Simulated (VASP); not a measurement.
# PbF2 (Pnma) in VASP: a series of runs, part 2 of 2

VASP 6.6.1. Earlier steps stand in the parts before.

## (3) Single point, PBE (17.63 Å³/atom)

This run uses another cell than the first one, of 17.63 Å³/atom.

INCAR

```
SYSTEM = PbF2
PREC     = Accurate       ! precision mode
ENCUT    = 600            ! plane-wave cutoff, eV
EDIFF    = 1E-6           ! SCF threshold, eV
ISMEAR   = 0              ! smearing method
SIGMA    = 0.05           ! smearing width, eV
LREAL    = .FALSE.        ! projectors in reciprocal space
LASPH    = .TRUE.         ! aspherical terms in the spheres
NELM     = 120            ! most SCF steps
ALGO     = Normal         ! electronic algorithm
ISIF     = 2              ! what is computed and relaxed
LWAVE    = .FALSE.        ! write WAVECAR
LCHARG   = .FALSE.        ! write CHGCAR
GGA      = PE             ! functional
NBANDS   = 68             ! bands
GGA_COMPAT= .FALSE.
```

KPOINTS

```
regular mesh
0
G
  4 6 4
  0 0 0
```

POSCAR

```
PbF2
1.0
    6.6697875889      0.0000000000      0.0000000000
    0.0000000000      3.9829915417      0.0000000000
    0.0000000000      0.0000000000      7.9651418435
Pb F
4 8
Direct
    0.7409264473      0.7500000000      0.0899405947
    0.2590735527      0.2500000000      0.9100594053
    0.7590735527      0.2500000000      0.5899405947
    0.2409264473      0.7500000000      0.4100594053
    0.1425549822      0.7500000000      0.0742197536
    0.8574450178      0.2500000000      0.9257802464
    0.3574450178      0.2500000000      0.5742197536
    0.6425549822      0.7500000000      0.4257802464
    0.5096730296      0.7500000000      0.8597797955
    0.4903269704      0.2500000000      0.1402202045
    0.9903269704      0.2500000000      0.3597797955
    0.0096730296      0.7500000000      0.6402202045
```

Potentials or basis: VASP PAW PBE potentials, release 64 (Pb_d, F).

Command:

```
> cat potpaw_PBE.64/Pb_d/POTCAR potpaw_PBE.64/F/POTCAR > POTCAR
> mpirun -np 1 vasp_std > vasp.out
```

OUTCAR:

```text
SYSTEM = PbF2
   PREC = Accurate
   ENCUT = 600
   EDIFF = 1E-6
   ISMEAR = 0
   LREAL = .FALSE.
   LASPH = .TRUE.
   NELM = 120
   ISIF = 2
   GGA = PE

 ion  position               nearest neighbor table
   1  0.741  0.750  0.090-   9 2.40   6 2.51   6 2.51  10 2.63  10 2.63   5 2.68   8 2.75   2 4.04
                             2 4.04
   2  0.259  0.250  0.910-  10 2.40   5 2.51   5 2.51   9 2.63   9 2.63   6 2.68   7 2.75   1 4.04
                             1 4.04
   3  0.759  0.250  0.590-  11 2.40   8 2.51   8 2.51  12 2.63  12 2.63   7 2.68   6 2.75   4 4.04
                             4 4.04
   4  0.241  0.750  0.410-  12 2.40   7 2.51   7 2.51  11 2.63  11 2.63   8 2.68   5 2.75   3 4.04
[... 1943 lines left out ...]
  energy-cutoff  :      600.00
  volume of cell :      211.60
      direct lattice vectors                 reciprocal lattice vectors
     6.669787589  0.000000000  0.000000000     0.149929812  0.000000000  0.000000000
     0.000000000  3.982991542  0.000000000     0.000000000  0.251067568  0.000000000
     0.000000000  0.000000000  7.965141843     0.000000000  0.000000000  0.125547042

 POSITION                                       TOTAL-FORCE (eV/Angst)
 -----------------------------------------------------------------------------------
      4.94182      2.98724      0.71639         0.010505      0.000000      0.011447
      1.72797      0.99575      7.24875        -0.010505     -0.000000     -0.011447
      5.06286      0.99575      4.69896        -0.010505      0.000000      0.011447
      1.60693      2.98724      3.26618         0.010505     -0.000000     -0.011447
      0.95081      2.98724      0.59117        -0.001698     -0.000000      0.001386
      5.71898      0.99575      7.37397         0.001698     -0.000000     -0.001386
      2.38408      0.99575      4.57374         0.001698     -0.000000      0.001386
      4.28571      2.98724      3.39140        -0.001698     -0.000000     -0.001386
      3.39941      2.98724      6.84827        -0.001267     -0.000000     -0.010025
      3.27038      0.99575      1.11687         0.001267      0.000000      0.010025
      6.60527      0.99575      2.86570         0.001267     -0.000000     -0.010025
      0.06452      2.98724      5.09944        -0.001267     -0.000000      0.010025
 -----------------------------------------------------------------------------------
    total drift:                               -0.000000     -0.000000      0.000000

  FREE ENERGIE OF THE ION-ELECTRON SYSTEM (eV)
  ---------------------------------------------------
  free  energy   TOTEN  =       -57.1103532499 eV

  energy  without entropy=      -57.1103532499  energy(sigma->0) =      -57.11035325
```

OSZICAR:

```text
N       E                     dE             d eps       ncg     rms          rms(c)
DAV:   1     0.179027845592E+04    0.17903E+04   -0.58598E+04  4904   0.212E+03
DAV:   2     0.283985836815E+03   -0.15063E+04   -0.14283E+04  5256   0.597E+02
DAV:   3    -0.397439034718E+02   -0.32373E+03   -0.30661E+03  5804   0.286E+02
DAV:   4    -0.644958809482E+02   -0.24752E+02   -0.24429E+02  6280   0.820E+01
DAV:   5    -0.651378654272E+02   -0.64198E+00   -0.63986E+00  5408   0.138E+01    0.160E+01
DAV:   6    -0.571746075453E+02    0.79633E+01   -0.30895E+01  6644   0.290E+01    0.565E+00
DAV:   7    -0.571603643842E+02    0.14243E-01   -0.23788E+00  5060   0.587E+00    0.335E+00
DAV:   8    -0.571189957604E+02    0.41369E-01   -0.54134E-01  5020   0.434E+00    0.988E-01
DAV:   9    -0.571070488316E+02    0.11947E-01   -0.86167E-02  6904   0.141E+00    0.209E-01
DAV:  10    -0.571101958613E+02   -0.31470E-02   -0.75756E-03  5784   0.611E-01    0.481E-02
DAV:  11    -0.571103367806E+02   -0.14092E-03   -0.34221E-04  5848   0.111E-01    0.203E-02
DAV:  12    -0.571103526611E+02   -0.15880E-04   -0.70847E-05  6004   0.397E-02    0.969E-03
DAV:  13    -0.571103546509E+02   -0.19898E-05   -0.10528E-05  5520   0.227E-02    0.629E-03
DAV:  14    -0.571103532319E+02    0.14190E-05   -0.20070E-06  3156   0.158E-02    0.266E-03
DAV:  15    -0.571103532499E+02   -0.18026E-07   -0.20963E-06  3184   0.997E-03
   1 F= -.57110353E+02 E0= -.57110353E+02  d E =-.250005E-13
```

Wall time 15 min (1 thread of Oxide Virtual Turin-like, shared host); peak memory 0.56 GiB.

Results:

| Property | Result |
| --- | --- |
| Free energy | -57.1104 eV |
| Pressure | -1.5 GPa |
| Largest force | 0.016 eV/Å |
| Band gap on the k mesh | 4.41 eV (least direct gap 4.58 eV) |

Forces in eV/Å, atoms in the order of the input:
```
Pb   0.011  0.000  0.011
Pb  -0.011  0.000 -0.011
Pb  -0.011  0.000  0.011
Pb   0.011  0.000 -0.011
F   -0.002  0.000  0.001
F    0.002  0.000 -0.001
F    0.002  0.000  0.001
F   -0.002  0.000 -0.001
F   -0.001  0.000 -0.010
F    0.001  0.000  0.010
F    0.001  0.000 -0.010
F   -0.001  0.000  0.010
```

Caveat: spin-orbit coupling is left out, which moves the levels of the heavy elements. PBE gaps usually lie below the measured ones, often by a third to a half.
